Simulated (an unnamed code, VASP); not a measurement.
## One calculation of Pt, two programs

```xyz
4
Lattice="3.5579 0.0000 0.0000 -1.7789 3.0812 0.0000 0.0000 0.0000 5.8705" Properties=species:S:1:pos:R:3 pbc="T T T"
Pt    0.0000    2.0541    2.5683
Pt    1.7789    1.0271    5.5036
Pt    1.7789    1.0271    3.3021
Pt    0.0000    2.0541    0.3669
```

Alike in both runs: task relaxation of cell and atoms; functional r2SCAN; k mesh 6 × 6 × 4; occupations gaussian, width 0.1 eV; no spin polarisation.

|  | VASP | unnamed code |
| --- | --- | --- |
| version | VASP 6.6.1 | unnamed code |
| potentials or method | VASP PAW PBE potentials, release 64 (Pt) | scalar-relativistic, plane waves, PAW |
| plane-wave cutoff (eV) | 600 | 500 |
| valence electrons in the cell | 40 | 72 |

```csv
,VASP,unnamed code,unnamed code less VASP
"gap on the k mesh at the Fermi level, each at its own relaxed structure (eV)",none,none,-
relaxed volume (Å³/atom),15.83,15.82,-0.008
relaxed length of the cell vector where the two differ most in proportion (Å),9.785,9.810,+0.0250
```

VASP's potentials were made for PBE, not for r2SCAN. A gap of «none» marks a metal or a gap that the smearing closes. VASP's potentials hold 40 valence electrons a cell and the unnamed code's 72, so a difference there can come from the potentials and not from the codes.

Spin-orbit coupling is off throughout. Noted on VASP's run: too few bands were computed for a metal, which touches its energy and stress.
